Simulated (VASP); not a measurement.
Input of a VASP 6.6.1 run:

File INCAR:

```
SYSTEM = ZnO
PREC     = Accurate       ! precision mode
ENCUT    = 1340           ! plane-wave cutoff, eV
EDIFF    = 1E-6           ! SCF threshold, eV
ISMEAR   = 0              ! smearing method
SIGMA    = 0.05           ! smearing width, eV
LREAL    = .False.        ! projectors in reciprocal space
LASPH    = .True.         ! aspherical terms in the spheres
NELM     = 120            ! most SCF steps
ALGO     = Normal         ! electronic algorithm
ISIF     = 2              ! what is computed and relaxed
LWAVE    = .False.        ! write WAVECAR
LCHARG   = .False.        ! write CHGCAR
GGA      = PE             ! functional
NBANDS   = 26             ! bands
GGA_COMPAT= .False.
```

The input KPOINTS:

```
regular mesh
0
Gamma
  12 12 6
  0 0 0
```

File POSCAR:

```
ZnO
1.0
    3.1482963083      0.0000000000      0.0000000000
   -1.5741481541      2.7265045816      0.0000000000
    0.0000000000      0.0000000000      5.2931304626
Zn O
2 2
Direct
    0.3333333333      0.6666666667      0.0015026881
    0.6666666667      0.3333333333      0.5015026881
    0.3333333333      0.6666666667      0.3805973119
    0.6666666667      0.3333333333      0.8805973119
```

Potentials or basis: VASP PAW PBE potentials, release 64 (Zn, O_h).

Run with:

```console
$ cat potpaw_PBE.64/Zn/POTCAR potpaw_PBE.64/O_h/POTCAR > POTCAR
$ mpirun -np 1 vasp_std > vasp.out
```

Question: Predict the band gap on the k mesh.

Answer: 0.77 eV.

Question: What does it give for the largest force?

Answer: 0.452 eV/Å.

Forces on the atoms (eV/Å):
```
Zn   0.000  0.000  0.452
Zn   0.000  0.000  0.452
O    0.000  0.000 -0.452
O    0.000  0.000 -0.452
```

Caveat: the cell differs from its parent crystal (strain -0.040 along x and y, +0.000 along z); semilocal functionals underestimate gaps, and a narrow one can read as zero.

Timing: the PBE single point behind this (4 atoms in its input) took 2.6 min of wall time on one MPI rank of Intel Xeon 6975P-C (Granite Rapids). The host was shared with other jobs, which can slow a run.
